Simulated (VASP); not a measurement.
**C: single point with LDA**

C:

```xyz
8
Lattice="0.0232 -4.2617 -0.0078 -2.4371 -2.1236 -3.3670 2.4711 -2.1505 -3.3748" Properties=species:S:1:pos:R:3 pbc="T T T"
C     0.0532   -5.6383   -3.3775
C     2.4706   -5.6575   -3.3712
C    -1.2239   -3.5940   -3.3764
C     1.2643   -3.6008   -3.4130
C     0.0414   -2.8300   -3.3767
C     2.4699   -2.8317   -3.3969
C    -1.1993   -5.0050   -3.3440
C     1.2608   -5.0127   -3.3506
```

This cell differs from its parent crystal: atoms moved at random and the cell strained at random.

| Quantity | Value |
| --- | --- |
| Program | VASP 6.6.1 |
| Task | single point |
| Functional | LDA |
| Potentials or basis | VASP PAW LDA potentials, release 64 (C) |
| Cutoff | 520 eV |
| k mesh | 10 × 10 × 10 |
| Occupations | gaussian, width 0.03 eV |
| Spin | no spin polarisation |
| Dipole correction | no |
| Further INCAR settings | ALGO = Normal; EDIFF = 1e-06; NBANDS = 26 |

| Item | Value |
| --- | --- |
| Pressure | -2.4 GPa |
| Largest force | 4.344 eV/Å |
| Band gap on the k mesh | zero (bands 16 and 17 overlap by 0.23 eV) |

Forces in eV/Å, atoms in the order of the input:
```
C   -1.479 -4.078  0.241
C    1.158 -3.668 -0.004
C    1.335  3.078  0.180
C   -0.584  2.702  0.621
C   -1.002 -1.444 -0.184
C    0.143 -1.842  0.118
C    0.163  2.355 -0.407
C    0.267  2.897 -0.566
```

Stress tensor (GPa, compression positive):
```
 0.34  4.74  0.13
 4.74 -7.39  0.11
 0.13  0.11 -0.24
```

Levels at points of the mesh, in eV from the Fermi level:
```tsv
k point	band 14	band 15	band 16	band 17	band 18	band 19
(0.00, 0.00, 0.00)	-3.26	-2.97	-2.75	0.85	3.24	3.39
(0.50, 0.00, 0.00)	-4.27	-2.47	-2.32	1.40	1.49	6.61
(0.00, 0.50, 0.00)	-5.00	-1.26	-1.04	0.90	1.01	7.53
(0.50, 0.50, 0.00)	-5.64	-3.82	-3.71	4.77	4.97	5.39
(0.00, 0.00, 0.50)	-5.00	-1.28	-1.04	0.88	0.99	7.44
(0.50, 0.00, 0.50)	-5.57	-3.87	-3.76	4.75	4.82	5.42
(0.00, 0.50, 0.50)	-2.15	-1.96	-1.70	2.07	2.21	2.49
(0.50, 0.50, 0.50)	-4.27	-2.56	-2.31	1.35	1.68	6.65
```

It took 19 min on 1 thread of Intel Xeon 8259CL (shared host), peak memory 0.63 GiB.

Caveat: the cell differs from its parent crystal (atoms moved at random and the cell strained at random); the stress differs along the axes, from -7 to 0 GPa; forces of over 1 eV/Å act on the atoms, so gaps and moduli don't describe the material at rest.
